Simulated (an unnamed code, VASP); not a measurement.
## One calculation of Ti2SiSe2, two programs

Contents of INCAR:

```
SYSTEM = Ti2SiSe2
  PREC = Accurate
  ENCUT = 600
  EDIFF = 1E-6
  ISMEAR = 0
  SIGMA = 0.1
  LREAL = .FALSE.
  LASPH = .TRUE.
  NELM = 80
  ALGO = Normal
  ISIF = 3
  LWAVE = .FALSE.
  LCHARG = .FALSE.
  GGA = PE
  IBRION = 2
  NSW = 90
  EDIFFG = -0.04
```

The input KPOINTS:

```
regular mesh
0
G
  4 4 6
  0 0 0
```

File POSCAR:

```
Ti2SiSe2
1.0
    7.3946448839      0.0000000000      0.0000000000
    0.0000000000      7.3946448839      0.0000000000
    0.0000000000      0.0000000000      3.1432869813
Ti Si Se
4 2 4
Direct
    0.8445798557      0.3445798557      0.5000000000
    0.6554201443      0.8445798557      0.5000000000
    0.3445798557      0.1554201443      0.5000000000
    0.1554201443      0.6554201443      0.5000000000
    0.0000000000      0.0000000000      0.0000000000
    0.5000000000      0.5000000000      0.0000000000
    0.1399502143      0.3600497857      0.0000000000
    0.3600497857      0.8600497857      0.0000000000
    0.6399502143      0.1399502143      0.0000000000
    0.8600497857      0.6399502143      0.0000000000
```

Input for the unnamed code:

```yaml
crystal:
  lattice:
    - [7.3946448839, 0.0, 0.0]
    - [0.0, 7.3946448839, 0.0]
    - [0.0, 0.0, 3.1432869813]
  atoms:
    - { symbol: Ti, position: [0.8445798557, 0.3445798557, 0.5] }
    - { symbol: Ti, position: [0.6554201443, 0.8445798557, 0.5] }
    - { symbol: Ti, position: [0.3445798557, 0.1554201443, 0.5] }
    - { symbol: Ti, position: [0.1554201443, 0.6554201443, 0.5] }
    - { symbol: Si, position: [0.0, 0.0, 0.0] }
    - { symbol: Si, position: [0.5, 0.5, 0.0] }
    - { symbol: Se, position: [0.1399502143, 0.3600497857, 0.0] }
    - { symbol: Se, position: [0.3600497857, 0.8600497857, 0.0] }
    - { symbol: Se, position: [0.6399502143, 0.1399502143, 0.0] }
    - { symbol: Se, position: [0.8600497857, 0.6399502143, 0.0] }
basis:
  ecutwfc: 420
kpoints:
  mp_grid: { grid: [4, 4, 6] }
hamiltonian:
  xc: pbe
scf:
  occupations: { method: gaussian, width: 0.1 }
  lower_state_search: "off"
output:
  forces: true
  stress: true
  eigenvalues: true
relax:
  adjacent_minimum: "off"
  f_tol: 0.04
  max_steps: 70
  cell: { stress_tol: 0.4 }
```

Change from the starting cell: species swapped into the Er2InPd2 type (P4/mbm, No. 127).

Alike in both runs: task relaxation of cell and atoms; functional PBE; k mesh 4 × 4 × 6; occupations gaussian, width 0.1 eV; no spin polarisation.

|  | VASP | unnamed code |
| --- | --- | --- |
| version | VASP 6.6.1 | unnamed code |
| potentials or method | VASP PAW PBE potentials, release 64 (Ti_sv, Si, Se) | scalar-relativistic, plane waves, PAW |
| plane-wave cutoff (eV) | 600 | 420 |
| valence electrons in the cell | 80 | 120 |

|  | VASP | unnamed code | unnamed code less VASP |
| --- | --- | --- | --- |
| gap on the k mesh at the Fermi level, each at its own relaxed structure (eV) | none | none | - |
| relaxed volume (Å³/atom) | 17.20 | 17.18 | -0.019 |
| relaxed length of the cell vector where the two differ most in proportion (Å) | 7.397 | 7.394 | -0.0035 |

A gap of «none» marks a metal or a gap that the smearing closes. VASP's potentials hold 80 valence electrons a cell and the unnamed code's 120, so a difference there can come from the potentials and not from the codes.

Cost of the runs:

- unnamed code: 203 s of wall time on 1 thread of an Intel Xeon at 2.5 GHz (Skylake/Cascade Lake), started by `dft run input.yaml --threads 1 --pin off --max-ram 2560MiB --backend cpu --events-out ev --progress --plain --runs-dir out`.

Each time is that of a single run on a shared host, so it is rough. The unnamed code's time covers its whole relaxation, of 4 steps. The unnamed code was a development build.
